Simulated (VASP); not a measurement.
# As in VASP: single point with LDA

Aim: the single point of As with LDA.

All numbers are computed with VASP 6.6.1; they aren't measurements. Logs are shortened: lines on timing, memory, paths and dates and some standing lists are left out, and cuts for length are marked.

### 1 The cell of the first run

The cell holds a sheet with vacuum, 2 atoms: a = 3.513 Å, b = 3.513 Å, c = 26.600 Å, α = 90.00°, β = 90.00°, γ = 120.00°.

### 2 Single point, LDA

INCAR

```
PREC = Accurate
ENCUT = 400
EDIFF = 1E-6
ISMEAR = 0
SIGMA = 0.03
LREAL = False
LASPH = True
NELM = 120
ALGO = Normal
ISIF = 2
LWAVE = False
LCHARG = True
LDIPOL = True
IDIPOL = 3
DIPOL = 0.5 0.5 0.289
LELF = True
LVHAR = True
LVACPOTAV = True
NBANDS = 12
GGA_COMPAT = False
NELMDL = -8
```

KPOINTS

```
Automatic mesh
0
Gamma
  12 12 1
```

POSCAR

```
As
1.0
    3.5128969156      0.0000000000      0.0000000000
   -1.7564484578      3.0422579698      0.0000000000
    0.0000000000      0.0000000000     26.6000000028
As
2
Direct
    0.3333333333      0.6666666667      0.2634995711
    0.6666666667      0.3333333333      0.3154477973
```

Potentials or basis: VASP PAW LDA potentials, release 64 (As).

Command:

```console
$ cat potpaw_LDA.64/As/POTCAR > POTCAR
$ mpirun -np 1 vasp_std > vasp.out
```

OUTCAR:

```text
PREC = Accurate
   ENCUT = 400
   EDIFF = 1E-6
   ISMEAR = 0
   LREAL = False
   LASPH = True
   NELM = 120
   ISIF = 2
   NELMDL = -8

 ion  position               nearest neighbor table
   1  0.333  0.667  0.263-   2 2.45   2 2.45   2 2.45
   2  0.667  0.333  0.315-   1 2.45   1 2.45   1 2.45

  LATTYP: Found a hexagonal cell.
 ALAT       =     3.5128969156
 C/A-ratio  =     7.5720980837

  Lattice vectors:

 A1 = (   3.5128969156,   0.0000000000,   0.0000000000)
 A2 = (  -1.7564484578,   3.0422579698,   0.0000000000)
 A3 = (   0.0000000000,   0.0000000000,  26.6000000028)

Analysis of symmetry for initial positions (statically):
=====================================================================
 Subroutine PRICEL returns:
 Original cell was already a primitive cell.

 Routine SETGRP: Setting up the symmetry group for a
 hexagonal supercell.

 Subroutine GETGRP returns: Found 12 space group operations
 (whereof  6 operations were pure point group operations)
 out of a pool of 24 trial point group operations.

The static configuration has the point symmetry C_3v.
 The point group associated with its full space group is D_3d.

Analysis of symmetry for dynamics (positions and initial velocities):
=====================================================================
 Subroutine PRICEL returns:
 Original cell was already a primitive cell.

 Routine SETGRP: Setting up the symmetry group for a
 hexagonal supercell.

 Subroutine GETGRP returns: Found 12 space group operations
 (whereof  6 operations were pure point group operations)
 out of a pool of 24 trial point group operations.

The dynamic configuration has the point symmetry C_3v.
 The point group associated with its full space group is D_3d.

 Subroutine INISYM returns: Found 12 space group operations
 (whereof  6 operations are pure point group operations),
 and found     1 'primitive' translations

----------------------------------------------------------------------------------------

                                     Primitive cell

  volume of cell :     284.2779

  direct lattice vectors                    reciprocal lattice vectors
     3.512896916  0.000000000  0.000000000     0.284665341  0.164351612  0.000000000
    -1.756448458  3.042257970  0.000000000     0.000000000  0.328703223  0.000000000
     0.000000000  0.000000000 26.600000003     0.000000000  0.000000000  0.037593985

  length of vectors
     3.512896916  3.512896916 26.600000003     0.328703223  0.328703223  0.037593985

  position of ions in fractional coordinates (direct lattice)
     0.333333333  0.666666667  0.263499571
     0.666666667  0.333333333  0.315447797

  ion indices of the primitive-cell ions
   primitive index   ion index
                 1           1
                 2           2

----------------------------------------------------------------------------------------

 KPOINTS: Automatic mesh

Automatic generation of k-mesh.
 Grid dimensions read from file:
 generate k-points for:   12   12    1

 Generating k-lattice:

  Cartesian coordinates                     Fractional coordinates (reciprocal lattice)
     0.023722112  0.013695968  0.000000000     0.083333333 -0.000000000  0.000000000
     0.000000000  0.027391935  0.000000000     0.000000000  0.083333333  0.000000000
     0.000000000  0.000000000  0.037593985     0.000000000  0.000000000  1.000000000

  Length of vectors
     0.027391935  0.027391935  0.037593985

  Shift w.r.t. Gamma in fractional coordinates (k-lattice)
     0.000000000  0.000000000  0.000000000

 Subroutine IBZKPT returns following result:
 ===========================================

 Found     19 irreducible k-points:

 Following reciprocal coordinates:
            Coordinates               Weight
  0.000000  0.000000  0.000000      1.000000
  0.083333  0.000000  0.000000      6.000000
  0.166667 -0.000000  0.000000      6.000000
  0.250000 -0.000000  0.000000      6.000000
  0.333333  0.000000  0.000000      6.000000
  0.416667  0.000000  0.000000      6.000000
[... 11 lines left out ...]
  0.333333  0.250000  0.000000     12.000000
  0.333333  0.333333  0.000000      2.000000
   k-points           NKPTS =     19   k-points in BZ     NKDIM =     19   number of bands    NBANDS=     12
   number of dos      NEDOS =    301   number of ions     NIONS =      2
   total plane-waves  NPLWV = 103680
   dimension x,y,z NGX =    24 NGY =   24 NGZ =  180
   dimension x,y,z NGXF=    48 NGYF=   48 NGZF=  360
   ions per type =               2
   NGX,Y,Z   is equivalent  to a cutoff of  11.36, 11.36, 11.25 a.u.
   NGXF,Y,Z  is equivalent  to a cutoff of  22.72, 22.72, 22.50 a.u.
 SYSTEM =  unknown system
   PREC   = accura    normal or accurate (medium, high low for compatibility)
   ISTART =      0    job   : 0-new  1-cont  2-samecut
   ICHARG =      2    charge: 1-file 2-atom 10-const
   ISPIN  =      1    spin polarized calculation?
   LNONCOLLINEAR =      F non collinear calculations
   LSORBIT =      F    spin-orbit coupling
   LASPH  =      T    aspherical Exc in radial PAW
   ENCUT  =  400.0 eV  29.40 Ry    5.42 a.u.   5.73  5.73 43.38*2*pi/ulx,y,z
   NELM   =    120;   NELMIN=  2; NELMDL= -8     # of ELM steps
   EDIFF  = 0.1E-05   stopping-criterion for ELM
   LREAL  =      F    real-space projection
   EDIFFG = 0.1E-04   stopping-criterion for IOM
   NSW    =      0    number of steps for IOM
   IBRION =     -1    ionic relax: 0-MD 1-quasi-New 2-CG
   NFREE  =      0    steps in history (QN), initial steepest desc. (CG)
   ISIF   =      2    stress and relaxation
   ISYM   =      2    0-nonsym 1-usesym 2-fastsym
   POTIM  = 0.5000    time-step for ionic-motion
   TEBEG  =    0.0;   TEEND  =   0.0 temperature during run
   PSTRESS=    0.0 pullay stress
   NELECT =      10.0000    total number of electrons
   NUPDOWN=      -1.0000    fix difference up-down
   EMIN   =  10.00;   EMAX   =-10.00  energy-range for DOS
   EFERMI =   0.00;   METHOD = LEGACY
   ISMEAR =     0;   SIGMA  =   0.03  broadening in eV -4-tet -1-fermi 0-gaus
   EFERMI_NEDOS =   21; number of points for ismear=-14 and -15
   IALGO  =     38    algorithm
   IMIX   =      4    mixing-type and parameters
     AMIX     =   0.40;   BMIX     =  1.00
     AMIX_MAG =   1.60;   BMIX_MAG =  1.00
  volume/ion in A,a.u.               =     142.14       959.20
  Fermi-wavevector in a.u.,A,eV,Ry     =   0.536406  1.013661  3.914827  0.287732
  Thomas-Fermi vector in A             =   1.561711
   LORBIT       =      0    0 simple, 1 ext, 2 COOP (PROOUT), +10 PAW based schemes
   GGA     = CA    functional components
   LHFCALC =     F    Hartree Fock is set to
   AEXX    =    0.0000 exact exchange contribution
   IVDW    =     0    specifies the selected vdW correction
   LEPSILON=     F    determine dielectric tensor
   LRPA    =     F    only Hartree local field effects (RPA)
 non-spin polarized calculation
 Gauss-broadening in eV      SIGMA  =   0.03
  energy-cutoff  :      400.00
  volume of cell :      284.28
 maximum number of plane-waves:      5188
 NGX is ok and might be reduce to    24

 dipolmoment           0.000000      0.000000     -0.000005 electrons x Angstroem

 number of electron      10.0000003 magnetization

 dipolmoment           0.000000      0.000000      0.000001 electrons x Angstroem

 Free energy of the ion-electron system (eV)
  ---------------------------------------------------
  ext. energy  EPLUGINS =         0.00000000
  ---------------------------------------------------
  free energy    TOTEN  =       -10.46054639 eV

  energy without entropy =      -10.46054639  energy(sigma->0) =      -10.46054639

 E-fermi :  -3.7949     XC(G=0):  -2.0591

 val. band max:       -3.9720684143   @ k =   0.0000   0.0000   0.0000
 cond. band min:      -2.5406798368   @ k =   0.3333   0.0000   0.0000
 fundamental gap:      1.4313885775
 Fermi energy:        -3.7948959835

 k-point     1 :       0.0000    0.0000    0.0000
  band No.  band energies     occupation
      1     -18.0607      2.00000
      2     -11.3747      2.00000
      3      -4.8030      2.00000
      4      -3.9721      2.00000
      5      -3.9721      2.00000
      6      -1.8575      0.00000
      7      -0.3822      0.00000
      8      -0.3822      0.00000
      9       0.9058      0.00000
     10       1.2583      0.00000
     11       1.6751      0.00000
     12       1.9472      0.00000

 k-point     2 :       0.0833    0.0000    0.0000
  band No.  band energies     occupation
      1     -17.9614      2.00000
      2     -11.3454      2.00000
      3      -4.9475      2.00000
      4      -4.7450      2.00000
      5      -4.2029      2.00000
      6      -1.2534      0.00000
      7      -0.4723      0.00000
      8      -0.1474      0.00000
      9       1.0577      0.00000
     10       1.3710      0.00000
     11       1.7865      0.00000
     12       2.0632      0.00000

 k-point     3 :       0.1667   -0.0000    0.0000
  band No.  band energies     occupation
      1     -17.6661      2.00000
      2     -11.3070      2.00000
      3      -6.4117      2.00000
      4      -4.7080      2.00000
      5      -4.6056      2.00000
      6      -1.7289      0.00000
      7       0.2787      0.00000
      8       0.3018      0.00000
      9       1.4128      0.00000
     10       1.7296      0.00000
     11       2.1188      0.00000
     12       2.3996      0.00000

 k-point     4 :       0.2500   -0.0000    0.0000
  band No.  band energies     occupation
      1     -17.1845      2.00000
      2     -11.4457      2.00000
      3      -7.5467      2.00000
      4      -5.2364      2.00000
      5      -4.5405      2.00000
      6      -2.3694      0.00000
      7       0.3842      0.00000
      8       0.6054      0.00000
      9       1.7318      0.00000
     10       2.2667      0.00000
     11       2.6690      0.00000
     12       2.9282      0.00000

 k-point     5 :       0.3333    0.0000    0.0000
  band No.  band energies     occupation
      1     -16.5425      2.00000
      2     -12.0167      2.00000
      3      -7.9866      2.00000
      4      -5.6627      2.00000
      5      -4.8496      2.00000
      6      -2.5407      0.00000
      7      -0.2289      0.00000
      8       0.6857      0.00000
      9       2.4398      0.00000
     10       2.6307      0.00000
     11       3.3534      0.00000
     12       3.7019      0.00000
[... 153 lines left out ...]
      1     -15.0963      2.00000
      2     -13.4860      2.00000
      3      -8.0826      2.00000
      4      -6.6846      2.00000
      5      -5.7437      2.00000
      6      -1.4896      0.00000
      7      -0.2839      0.00000
      8       0.1558      0.00000
      9       2.6916      0.00000
     10       4.8776      0.00000
     11       5.0223      0.00000
     12       5.1930      0.00000

 k-point    17 :       0.2500    0.2500    0.0000
  band No.  band energies     occupation
      1     -15.5848      2.00000
      2     -12.8545      2.00000
      3      -8.0880      2.00000
      4      -7.2239      2.00000
      5      -5.1509      2.00000
      6      -1.5320      0.00000
      7      -0.5927      0.00000
      8       1.0904      0.00000
      9       3.5703      0.00000
     10       3.6782      0.00000
     11       4.3206      0.00000
     12       4.5271      0.00000

 k-point    18 :       0.3333    0.2500    0.0000
  band No.  band energies     occupation
      1     -14.8856      2.00000
      2     -13.5639      2.00000
      3      -8.5345      2.00000
      4      -6.6803      2.00000
      5      -5.6863      2.00000
      6      -1.9647      0.00000
      7       0.0573      0.00000
      8       0.7745      0.00000
      9       3.7737      0.00000
     10       4.3431      0.00000
     11       4.7596      0.00000
     12       5.3240      0.00000

 k-point    19 :       0.3333    0.3333    0.0000
  band No.  band energies     occupation
      1     -14.2036      2.00000
      2     -14.2036      2.00000
      3      -8.7978      2.00000
      4      -6.1533      2.00000
      5      -6.1533      2.00000
      6      -2.2458      0.00000
      7       0.5995      0.00000
      8       0.5995      0.00000
      9       4.0022      0.00000
     10       5.1117      0.00000
     11       5.1117      0.00000
     12       5.8836      0.00000

------------------------ aborting loop because EDIFF is reached ----------------------------------------

  FORCE on cell =-STRESS in cart. coord.  units (eV):
  Direction    XX          YY          ZZ          XY          YZ          ZX
  --------------------------------------------------------------------------------------
  -------------------------------------------------------------------------------------
  Total        0.1231576      0.1231576      0.1736848      0.0000000     -0.0000000      0.0000000
  in kB        0.6941105      0.6941105      0.9788797      0.0000000     -0.0000000      0.0000000
  external PRESSURE =       0.7890336 kB  Pullay stress =       0.0000000 kB

 VOLUME and BASIS-vectors are now :
 -----------------------------------------------------------------------------
  energy-cutoff  :      400.00
  volume of cell :      284.28
      direct lattice vectors                 reciprocal lattice vectors
     3.512896916  0.000000000  0.000000000     0.284665341  0.164351612  0.000000000
    -1.756448458  3.042257970  0.000000000     0.000000000  0.328703223  0.000000000
     0.000000000  0.000000000 26.600000003     0.000000000  0.000000000  0.037593985

 POSITION                                       TOTAL-FORCE (eV/Angst)
 -----------------------------------------------------------------------------------
     -0.00000      2.02817      7.00909        -0.000000      0.000000     -0.130994
      1.75645      1.01409      8.39091         0.000000     -0.000000      0.130994
 -----------------------------------------------------------------------------------
    total drift:                               -0.000000     -0.000000      0.000015

  FREE ENERGIE OF THE ION-ELECTRON SYSTEM (eV)
  ---------------------------------------------------
  free  energy   TOTEN  =       -10.4605463890 eV

  energy  without entropy=      -10.4605463890  energy(sigma->0) =      -10.46054639

 vacuum level on the upper side and lower side of the slab         1.526         1.526
```

It took 44 s on 1 thread of Intel Xeon 8481C, shared host; peak memory 0.24 GiB.

What came out:

| Item | Value |
| --- | --- |
| Free energy | -10.4605 eV |
| Largest force | 0.131 eV/Å |
| Band gap on the k mesh | 1.43 eV (least direct gap 2.11 eV) |

Forces on the atoms (eV/Å):
```
As   0.000  0.000 -0.131
As   0.000  0.000  0.131
```
